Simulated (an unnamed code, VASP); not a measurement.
## One calculation of Cu, two programs

File INCAR:

```
PREC = Accurate ; ENCUT = 600
EDIFF = 1E-6 ; ISMEAR = 0
SIGMA = 0.014 ; LREAL = False
LASPH = True ; NELM = 120
ALGO = Normal ; ISIF = 2
LWAVE = False ; LCHARG = True
GGA = PE ; LELF = True
LVHAR = True ; NBANDS = 12
GGA_COMPAT = False
```

The input KPOINTS:

```
regular mesh
0
Gamma
  13 13 13
```

POSCAR

```
Cu
1.0
    0.0000000000      1.8075000000      1.8075000000
    1.8075000000      0.0000000000      1.8075000000
    1.8075000000      1.8075000000      0.0000000000
Cu
1
Direct
    0.0000000000      0.0000000000      0.0000000000
```

The input input.yaml:

```yaml
crystal:
  lattice:
    - [0.0, 1.8075, 1.8075]
    - [1.8075, 0.0, 1.8075]
    - [1.8075, 1.8075, 0.0]
  atoms:
    - { symbol: Cu, position: [0.0, 0.0, 0.0] }
kpoints:
  mp_grid: { grid: [13, 13, 13] }
scf:
  occupations: { method: gaussian, width: 0.014 }
hamiltonian:
  xc: pbe
  pseudopotentials: { kind: all_electron, lapw: { basis_error: 0.001 } }
output:
  forces: true
  stress: true
  eigenvalues: true
```

Alike in both runs: task single point; functional PBE; k mesh 13 × 13 × 13; occupations gaussian, width 0.014 eV; no spin polarisation.

|  | VASP | unnamed code |
| --- | --- | --- |
| version | VASP 6.6.1 | unnamed code |
| potentials or method | VASP PAW PBE potentials, release 64 (Cu), cutoff 600 eV | all-electron LAPW, scalar-relativistic |

|  | VASP | unnamed code | unnamed code less VASP |
| --- | --- | --- | --- |
| gap on the k mesh at the Fermi level (eV) | none | none | - |
| pressure (GPa) | 2.3 | 1.7 | -0.62 |

A gap of «none» marks a metal or a gap that the smearing closes. The unnamed code ran all-electron here, and VASP with PAW potentials.

How long it took:

|  | VASP | unnamed code |
| --- | --- | --- |
| wall time | not given | 5.2 s |
| run on | 1 core | 1 thread |
| processor | Intel Xeon 8259CL | Arm Neoverse V2 |
| launch command | `mpirun -np 1 vasp_std > vasp.out` | `dft run input.yaml --threads 1 --pin off --max-ram 3072MiB --backend cpu --events-out ev --progress --plain --runs-dir out` |

Each time is that of a single run on a host shared with other jobs, which can slow it. A run may also have computed things that aren't shown. The unnamed code was a development build.
